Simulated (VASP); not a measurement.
Write the native input for VASP 6.6.1 that does the following.

* Task: single point
* Functional: PBE
* Dispersion: D3(BJ)
* Potentials or basis: VASP PAW PBE potentials, release 64 (Al, As)
* Cutoff: 400 eV
* k mesh: 9 × 9 × 1
* Occupations: gaussian, width 0.05 eV
* Spin: no spin polarisation
* Dipole correction: yes
* Further INCAR settings: ALGO = Normal; EDIFF = 1e-06; NBANDS = 11; NELMDL = -8

The structure of AlAs lies in POSCAR:

```
AlAs
1.0
    4.0381638224      0.0000000000      0.0000000000
   -2.0190819112      3.4971524548      0.0000000000
    0.0000000000      0.0000000000     15.9586387598
Al As
1 1
Direct
    0.3333333333      0.6666666667      0.2793871600
    0.6666666667      0.3333333333      0.2506479444
```

The input as run:

INCAR

```
PREC = Accurate
ENCUT = 400
EDIFF = 1E-6
ISMEAR = 0
SIGMA = 0.05
LREAL = F
LASPH = T
NELM = 120
ALGO = Normal
ISIF = 2
LWAVE = F
LCHARG = F
LDIPOL = T
IDIPOL = 3
DIPOL = 0.5 0.5 0.265
GGA = PE
IVDW = 12
NBANDS = 11
GGA_COMPAT = F
NELMDL = -8
```

KPOINTS

```
regular mesh
0
Gamma
  9 9 1
```

Potentials or basis: VASP PAW PBE potentials, release 64 (Al, As).

Command:

```bash
$ cat potpaw_PBE.64/Al/POTCAR potpaw_PBE.64/As/POTCAR > POTCAR
$ mpirun -np 1 vasp_std > vasp.out
```

Results of the run:

| Item | Value |
| --- | --- |
| Largest force | 0.003 eV/Å |
| Band gap on the k mesh | 1.80 eV, indirect (least direct gap 2.15 eV) |
| Dispersion energy per atom | -0.132 eV |

Wall time 19 s on 1 thread of Intel(R) Xeon(R) 6975P-C (Granite Rapids), with other jobs on the host, peak memory 0.28 GiB.
